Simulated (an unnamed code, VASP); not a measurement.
# One calculation of Si, two programs

```
Si
1.0
     0.02117    2.71073    2.68956
     2.71073    0.02117    2.68956
     2.73190    2.73190    0.00000
Si
2
Direct
  0.00112 0.00112 0.99888
  0.24888 0.24888 0.25112
```

Change from the starting cell: strained cell.

Alike in both runs: functional PBEsol; k mesh 10 × 10 × 10; occupations gaussian, width 0.02 eV; no spin polarisation.

The unnamed code relaxed the structure, and its values are those at the end. VASP's run is a single point on that final structure, the one shown.

|  | VASP | unnamed code |
| --- | --- | --- |
| version | VASP 6.6.1 | unnamed code |
| potentials or method | VASP PAW PBE potentials, release 64 (Si) | scalar-relativistic, plane waves, PAW |
| plane-wave cutoff (eV) | 500 | 420 |
| valence electrons in the cell | 8 | 8 |

|  | VASP | unnamed code | unnamed code less VASP |
| --- | --- | --- | --- |
| gap on the k mesh at the Fermi level (eV) | 0.32 | 0.33 | +0.007 |
| least direct gap on the mesh (eV) | 2.39 | 2.39 | +0.003 |
| pressure (GPa) | 1.5 | 1.4 | -0.12 |

VASP's potentials were made for PBE, not for PBEsol, and the unnamed code warns of the same on its side. The functional is the same, so the differences come from potentials, cutoffs and numerics. The unnamed code's warnings: stress scf threshold loose.

Run times:

- unnamed code: 19 s of wall time on 3 threads of an Intel Xeon at 2.6 GHz (Ice Lake), started by `dft run input.yaml --threads 3 --pin off --max-ram 6144MiB --backend cpu --events-out ev --progress --plain --runs-dir out`.

Each run was timed once on a host shared with other jobs, which can slow it. The unnamed code's time covers its whole relaxation, of 2 steps. The unnamed code was a development build.
